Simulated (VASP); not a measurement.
# Re (P6_3/mmc) in VASP: further runs, part 2 of 2

VASP 6.6.1.

## Step 3: Relaxation of cell and atoms, PBE+D3(BJ)

This run uses another cell than the first one, of 14.94 Å³/atom.

Contents of INCAR:

```
SYSTEM = Re
PREC = Accurate
ENCUT = 600
EDIFF = 1E-7
ISMEAR = 0
SIGMA = 0.1
LREAL = .False.
LASPH = .True.
NELM = 120
ALGO = Normal
ISIF = 3
LWAVE = .False.
LCHARG = .False.
GGA = PE
IVDW = 12
IBRION = 2
NSW = 70
EDIFFG = -0.005
GGA_COMPAT = .False.
NELMIN = 4
```

Contents of KPOINTS:

```
Automatic mesh
0
Gamma
  18 18 6
  0 0 0
```

Contents of POSCAR:

```
Re
1.0
    2.7767253403      0.0000000000      0.0000000000
   -1.3883626701      2.4047146840      0.0000000000
    0.0000000000      0.0000000000      8.9505499596
Re
4
Direct
    0.0000000000      0.0000000000      0.0000000000
    0.3333333333      0.6666666667      0.2500000000
    0.0000000000      0.0000000000      0.5000000000
    0.6666666667      0.3333333333      0.7500000000
```

Potentials or basis: VASP PAW PBE potentials, release 64 (Re).

The run is started by

```console
> cat potpaw_PBE.64/Re/POTCAR > POTCAR
> mpirun -np 1 vasp_std > vasp.out
```

OUTCAR:

```text
SYSTEM = Re
   PREC = Accurate
   ENCUT = 600
   EDIFF = 1E-7
   ISMEAR = 0
   LREAL = .False.
   LASPH = .True.
   NELM = 120
   ISIF = 3
   GGA = PE
   IVDW = 12
   IBRION = 2
   NSW = 70
   EDIFFG = -0.005
   NELMIN = 4
 IVDW          = 12

 ion  position               nearest neighbor table
   1  0.000  0.000  0.000-   2 2.75   4 2.75   2 2.75   4 2.75   4 2.75   2 2.75
   2  0.333  0.667  0.250-   1 2.75   3 2.75   1 2.75   3 2.75   1 2.75   3 2.75
   3  0.000  0.000  0.500-   2 2.75   4 2.75   2 2.75   4 2.75   4 2.75   2 2.75
   4  0.667  0.333  0.750-   1 2.75   3 2.75   1 2.75   3 2.75   1 2.75   3 2.75

  LATTYP: Found a hexagonal cell.
 ALAT       =     2.7767253403
 C/A-ratio  =     3.2234192665

  Lattice vectors:

 A1 = (   2.7767253403,   0.0000000000,   0.0000000000)
 A2 = (  -1.3883626701,   2.4047146840,   0.0000000000)
 A3 = (   0.0000000000,   0.0000000000,   8.9505499596)

Analysis of symmetry for initial positions (statically):
=====================================================================
 Subroutine PRICEL returns:
 Original cell was already a primitive cell.

 Routine SETGRP: Setting up the symmetry group for a
 hexagonal supercell.

 Subroutine GETGRP returns: Found 24 space group operations
 (whereof 12 operations were pure point group operations)
 out of a pool of 24 trial point group operations.

The static configuration has the point symmetry D_3d.
 The point group associated with its full space group is D_6h.

Analysis of symmetry for dynamics (positions and initial velocities):
=====================================================================
 Subroutine PRICEL returns:
 Original cell was already a primitive cell.

 Routine SETGRP: Setting up the symmetry group for a
 hexagonal supercell.

 Subroutine GETGRP returns: Found 24 space group operations
 (whereof 12 operations were pure point group operations)
 out of a pool of 24 trial point group operations.

The dynamic configuration has the point symmetry D_3d.
 The point group associated with its full space group is D_6h.

 Subroutine INISYM returns: Found 24 space group operations
 (whereof 12 operations are pure point group operations),
 and found     1 'primitive' translations

----------------------------------------------------------------------------------------

                                     Primitive cell

  volume of cell :      59.7649

  direct lattice vectors                    reciprocal lattice vectors
     2.776725340  0.000000000  0.000000000     0.360136448  0.207924875  0.000000000
    -1.388362670  2.404714684  0.000000000     0.000000000  0.415849750  0.000000000
     0.000000000  0.000000000  8.950549960     0.000000000  0.000000000  0.111724978

  length of vectors
     2.776725340  2.776725340  8.950549960     0.415849750  0.415849750  0.111724978

  position of ions in fractional coordinates (direct lattice)
     0.000000000  0.000000000  0.000000000
     0.333333333  0.666666667  0.250000000
     0.000000000  0.000000000  0.500000000
     0.666666667  0.333333333  0.750000000

  ion indices of the primitive-cell ions
   primitive index   ion index
                 1           1
                 2           2
                 3           3
                 4           4

----------------------------------------------------------------------------------------

 KPOINTS: Automatic mesh

Automatic generation of k-mesh.
 Grid dimensions read from file:
 generate k-points for:   18   18    6

 Generating k-lattice:

  Cartesian coordinates                     Fractional coordinates (reciprocal lattice)
     0.020007580  0.011551382  0.000000000     0.055555556 -0.000000000  0.000000000
     0.000000000  0.023102764  0.000000000     0.000000000  0.055555556  0.000000000
     0.000000000  0.000000000  0.018620830     0.000000000  0.000000000  0.166666667

  Length of vectors
     0.023102764  0.023102764  0.018620830

  Shift w.r.t. Gamma in fractional coordinates (k-lattice)
     0.000000000  0.000000000  0.000000000

 Subroutine IBZKPT returns following result:
 ===========================================

 Found    148 irreducible k-points:

 Following reciprocal coordinates:
            Coordinates               Weight
  0.000000  0.000000  0.000000      1.000000
  0.055556 -0.000000  0.000000      6.000000
  0.111111 -0.000000  0.000000      6.000000
  0.166667 -0.000000  0.000000      6.000000
  0.222222 -0.000000  0.000000      6.000000
  0.277778 -0.000000  0.000000      6.000000
[... 16 lines left out ...]
  0.333333  0.111111  0.000000     12.000000
  0.388889  0.111111  0.000000     12.000000
 [... further k-points ...]
   k-points           NKPTS =    148   k-points in BZ     NKDIM =    148   number of bands    NBANDS=     18
   number of dos      NEDOS =    301   number of ions     NIONS =      4
   total plane-waves  NPLWV =  41472
   dimension x,y,z NGX =    24 NGY =   24 NGZ =   72
   dimension x,y,z NGXF=    48 NGYF=   48 NGZF=  144
   ions per type =               4
   NGX,Y,Z   is equivalent  to a cutoff of  14.37, 14.37, 13.37 a.u.
   NGXF,Y,Z  is equivalent  to a cutoff of  28.74, 28.74, 26.75 a.u.
 SYSTEM =  Re
   PREC   = accura    normal or accurate (medium, high low for compatibility)
   ISTART =      0    job   : 0-new  1-cont  2-samecut
   ICHARG =      2    charge: 1-file 2-atom 10-const
   ISPIN  =      1    spin polarized calculation?
   LNONCOLLINEAR =      F non collinear calculations
   LSORBIT =      F    spin-orbit coupling
   LASPH  =      T    aspherical Exc in radial PAW
   ENCUT  =  600.0 eV  44.10 Ry    6.64 a.u.   5.55  5.55 17.88*2*pi/ulx,y,z
   NELM   =    120;   NELMIN=  4; NELMDL= -5     # of ELM steps
   EDIFF  = 0.1E-06   stopping-criterion for ELM
   LREAL  =      F    real-space projection
   EDIFFG = -.5E-02   stopping-criterion for IOM
   NSW    =     70    number of steps for IOM
   IBRION =      2    ionic relax: 0-MD 1-quasi-New 2-CG
   NFREE  =      1    steps in history (QN), initial steepest desc. (CG)
   ISIF   =      3    stress and relaxation
   ISYM   =      2    0-nonsym 1-usesym 2-fastsym
   POTIM  = 0.5000    time-step for ionic-motion
   TEBEG  =    0.0;   TEEND  =   0.0 temperature during run
   PSTRESS=    0.0 pullay stress
   NELECT =      28.0000    total number of electrons
   NUPDOWN=      -1.0000    fix difference up-down
   EMIN   =  10.00;   EMAX   =-10.00  energy-range for DOS
   EFERMI =   0.00;   METHOD = LEGACY
   ISMEAR =     0;   SIGMA  =   0.10  broadening in eV -4-tet -1-fermi 0-gaus
   EFERMI_NEDOS =   21; number of points for ismear=-14 and -15
   IALGO  =     38    algorithm
   IMIX   =      4    mixing-type and parameters
     AMIX     =   0.40;   BMIX     =  1.00
     AMIX_MAG =   1.60;   BMIX_MAG =  1.00
  volume/ion in A,a.u.               =      14.94       100.83
  Fermi-wavevector in a.u.,A,eV,Ry     =   1.271488  2.402763 21.996274  1.616681
  Thomas-Fermi vector in A             =   2.404418
   LORBIT       =      0    0 simple, 1 ext, 2 COOP (PROOUT), +10 PAW based schemes
   GGA     = PE    functional components
   LHFCALC =     F    Hartree Fock is set to
   AEXX    =    0.0000 exact exchange contribution
   IVDW    =    12    specifies the selected vdW correction
   LEPSILON=     F    determine dielectric tensor
   LRPA    =     F    only Hartree local field effects (RPA)
 conjugate gradient relaxation of ions
 non-spin polarized calculation
 Gauss-broadening in eV      SIGMA  =   0.10
  energy-cutoff  :      600.00
  volume of cell :       59.76
 maximum number of plane-waves:      2040
 NGX is ok and might be reduce to    24

--------------------------------------- Ionic step        1  -------------------------------------------

 number of electron      28.0000000 magnetization

 Free energy of the ion-electron system (eV)
  ---------------------------------------------------
  ext. energy  EPLUGINS =         0.00000000
  ---------------------------------------------------
  free energy    TOTEN  =       -49.71749393 eV

  energy without entropy =      -49.70490020  energy(sigma->0) =      -49.71119707

------------------------ aborting loop because EDIFF is reached ----------------------------------------

 Edisp (eV)   -2.58010

 E8    (eV) :    -1.2990
[... 117 lines left out ...]
--------------------------------------- Ionic step        4  -------------------------------------------

 number of electron      28.0000000 magnetization

 Free energy of the ion-electron system (eV)
  ---------------------------------------------------
  ext. energy  EPLUGINS =         0.00000000
  ---------------------------------------------------
  free energy    TOTEN  =       -49.69244229 eV

  energy without entropy =      -49.68029055  energy(sigma->0) =      -49.68636642

 E-fermi :   8.0499     XC(G=0): -13.7555

 val. band max:        8.0484007485   @ k =   0.2778   0.0556   0.0000
 cond. band min:       8.0500668290   @ k =   0.4444   0.0556   0.0000
 fundamental gap:      0.0016660805
 Fermi energy:         8.0499105197

 k-point     1 :       0.0000    0.0000    0.0000
  band No.  band energies     occupation
      1      -1.9557      2.00000
      2       0.3755      2.00000
      3       0.4466      2.00000
      4       1.3044      2.00000
      5       5.4872      2.00000
      6       5.5867      2.00000
[... 481 lines left out ...]
      5       3.6629      2.00000
      6       3.8142      2.00000
[... 10 lines left out ...]
     17      11.3519      0.00000
     18      11.5290      0.00000

 [... further k-points ...]

------------------------ aborting loop because EDIFF is reached ----------------------------------------

 Edisp (eV)   -2.63367

 E8    (eV) :    -1.3262
[... 27 lines left out ...]
  FREE ENERGIE OF THE ION-ELECTRON SYSTEM (eV)
  ---------------------------------------------------
  free  energy   TOTEN  =       -52.3261165527 eV

  energy  without entropy=      -52.3139648151  energy(sigma->0) =      -52.32004068

 reached required accuracy - stopping structural energy minimisation
```

OSZICAR:

```text
N       E                     dE             d eps       ncg     rms          rms(c)
DAV:   1     0.217623870331E+03    0.21762E+03   -0.13003E+04  9668   0.207E+03
DAV:   2    -0.142277512614E+02   -0.23185E+03   -0.21671E+03 10038   0.862E+02
[... 45 lines left out ...]
       N       E                     dE             d eps       ncg     rms          rms(c)
DAV:   1    -0.496924561368E+02    0.16791E-02   -0.28253E-03  6726   0.294E+00    0.161E-01
DAV:   2    -0.496924451009E+02    0.11036E-04   -0.31154E-05  8240   0.185E-01    0.570E-02
DAV:   3    -0.496924418700E+02    0.32308E-05   -0.11078E-05  8204   0.110E-01    0.728E-03
DAV:   4    -0.496924420775E+02   -0.20747E-06   -0.18597E-07  3698   0.179E-02    0.596E-03
DAV:   5    -0.496924422103E+02   -0.13283E-06   -0.17435E-07  3892   0.122E-02    0.349E-03
DAV:   6    -0.496924422883E+02   -0.77977E-07   -0.19556E-07  3656   0.125E-02
   4 F= -.52326117E+02 E0= -.52320041E+02  d E =-.285187E-01
```

It took 22 min on 1 thread of Oxide Virtual Turin-like, shared host; peak memory 0.3 GiB.

Results:

- Free energy: -52.3261 eV
- Relaxed volume: 14.65 Å³/atom
- Relaxed cell: a = 2.758 Å, b = 2.758 Å, c = 8.891 Å, α = 90.00°, β = 90.00°, γ = 120.00°
- Space group after relaxing (to 0.1 Å): P6_3/mmc (No. 194)
- Energy gained by relaxing: 7.1 meV/atom
- Ionic steps: 4
- Pressure after relaxing: 0.0 GPa
- Dispersion energy per atom: -0.658 eV

Step by step:
```csv
step,energy change (eV),largest force (eV/Å),pressure (GPa),volume (Å³)
1,0.0000,0.0000,-7.51,59.76
2,0.5014,0.0000,39.25,53.91
3,-0.0285,0.0000,-0.28,58.62
4,-0.0285,0.0000,-0.04,58.58
```

Final structure:
```
Re
1.0
     2.75839    0.00000    0.00000
    -1.37919    2.38883    0.00000
     0.00000    0.00000    8.89068
Re
4
Direct
  0.00000 0.00000 0.00000
  0.33333 0.66667 0.25000
  0.00000 0.00000 0.50000
  0.66667 0.33333 0.75000
```

Caveat: the highest band is partly filled, so the run has too few bands; spin-orbit coupling is left out, which moves the levels of the heavy elements.
